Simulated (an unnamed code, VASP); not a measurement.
MnO2 in VASP and in the unnamed code

INCAR

```
PREC     = Accurate       # precision mode
ENCUT    = 520            # plane-wave cutoff, eV
EDIFF    = 1E-6           # SCF threshold, eV
ISMEAR   = -1             # smearing method
SIGMA    = 0.03           # smearing width, eV
LREAL    = F              # projectors in reciprocal space
LASPH    = T              # aspherical terms in the spheres
NELM     = 150            # most SCF steps
ALGO     = Normal         # electronic algorithm
ISIF     = 2              # what is computed and relaxed
LWAVE    = F              # write WAVECAR
LCHARG   = T              # write CHGCAR
ISPIN    = 2              # spin polarisation
MAGMOM   = 4 0 0          # initial moments
LORBIT   = 11             # projections on sites
LMAXMIX  = 4              # l up to which the mixer works
GGA      = CA             # functional
LELF     = T              # ELF
LVHAR    = T            
NBANDS   = 24             # bands
```

KPOINTS

```
Automatic mesh
0
Gamma
  11 11 6
```

Contents of POSCAR:

```
MnO2
1.0
    2.7374130834      0.0000000000      0.0000000000
   -1.3687065417      2.3706692709      0.0000000000
    0.0000000000      0.0000000000      4.4094230071
Mn O
1 2
Direct
    0.0000000000      0.0000000000      0.5000000000
    0.6666666667      0.3333333333      0.2937074300
    0.3333333333      0.6666666667      0.7062925700
```

Input for the unnamed code:

```yaml
crystal:
  lattice:
    - [2.7374130834, 0.0, 0.0]
    - [-1.3687065417, 2.3706692709, 0.0]
    - [0.0, 0.0, 4.4094230071]
  atoms:
    - { symbol: Mn, position: [0.0, 0.0, 0.5], spin: 4.0 }
    - { symbol: O, position: [0.6666666667, 0.3333333333, 0.29370743] }
    - { symbol: O, position: [0.3333333333, 0.6666666667, 0.70629257] }
magnetization:
  spin_polarized: true
kpoints:
  mp_grid: { grid: [11, 11, 6] }
scf:
  occupations: { method: fermi_dirac, width: 0.03 }
  lower_state_search: "off"
hamiltonian:
  xc: lda
  pseudopotentials: { kind: all_electron, lapw: { basis_error: 0.001 } }
output:
  forces: true
  stress: true
  eigenvalues: false
  populations: true
```

Change from the starting cell: volume scaled by 0.88, LAPW.

Alike in both runs: task single point; functional LDA; k mesh 11 × 11 × 6; occupations fermi-dirac, width 0.03 eV; collinear spin.

```csv
,VASP,unnamed code
version,VASP 6.6.1,unnamed code
potentials or method,"VASP PAW LDA potentials, release 64 (Mn_pv, O), cutoff 520 eV","all-electron LAPW, scalar-relativistic"
```

VASP gave:

| Quantity | Value |
| --- | --- |
| pressure (GPa) | 24.3 |
| traceless stress, the component that is largest in VASP (GPa) | -7.41 |
| rms of the force components (eV/Å) | 0.817 |
| net moment per atom (μB) | 0.99 |
| size of the moment on the site where the two differ most (μB) | 2.65 |

Problem. Estimate the unnamed code's values.

Solution. Pressure (GPa): 23.3; traceless stress, the component that is largest in VASP (GPa): -6.88; rms of the force components (eV/Å): 0.770; net moment per atom (μB): 0.99; size of the moment on the site where the two differ most (μB): 2.54.

LDA's correlation is that of Perdew and Zunger in VASP and of Perdew and Wang (1992) in the unnamed code. Site moments also hang on the region over which each program counts them. Atom by atom the forces differ by 0.047 eV/Å (rms over components). The unnamed code ran all-electron here, and VASP with PAW potentials.

How long it took:

- unnamed code: 20 s of wall time on 2 threads of an Intel Xeon 6975P-C (Granite Rapids), started by `dft run input.yaml --threads 2 --pin off --max-ram 6144MiB --backend cpu --events-out ev --progress --plain --runs-dir out`.

Each run was timed once on a shared host, so it is rough. A run may also have computed things that aren't shown. The unnamed code was a development build.
